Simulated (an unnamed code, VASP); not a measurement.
# YbRe in VASP and in the unnamed code

```
Yb Re
1.0
     3.32739    0.00000    0.00000
     0.00000    3.32739    0.00000
     0.00000    0.00000    3.32739
Yb Re
1 1
Direct
  0.00000 0.00000 0.00000
  0.50000 0.50000 0.50000
```

Alike in both runs: task single point; functional r2SCAN; k mesh 10 × 10 × 10; occupations gaussian, width 0.05 eV; no spin polarisation.

|  | VASP | unnamed code |
| --- | --- | --- |
| version | VASP 6.6.1 | unnamed code |
| potentials or method | VASP PAW PBE potentials, release 64 (Yb, Re) | scalar-relativistic, plane waves, PAW |
| plane-wave cutoff (eV) | 520 | 500 |
| valence electrons in the cell | 31 | 39 |

|  | VASP | unnamed code | unnamed code less VASP |
| --- | --- | --- | --- |
| gap on the k mesh at the Fermi level (eV) | none | none | - |
| pressure (GPa) | 2.9 | 2.7 | -0.27 |

VASP's potentials were made for PBE, not for r2SCAN. A gap of «none» marks a metal or a gap that the smearing closes. VASP's potentials hold 31 valence electrons a cell and the unnamed code's 39, so a difference there can come from the potentials and not from the codes.

Neither program's run includes spin-orbit coupling.

Run times:

- unnamed code: 4.9 s of wall time on 2 threads of an Arm Neoverse V2, started by `dft run input.yaml --threads 2 --pin off --max-ram 2662MiB --backend cpu --events-out ev --progress --plain --runs-dir out`.

Each run was timed once on a shared host, so it is rough. A run may also have computed things that aren't shown. The unnamed code was a development build.
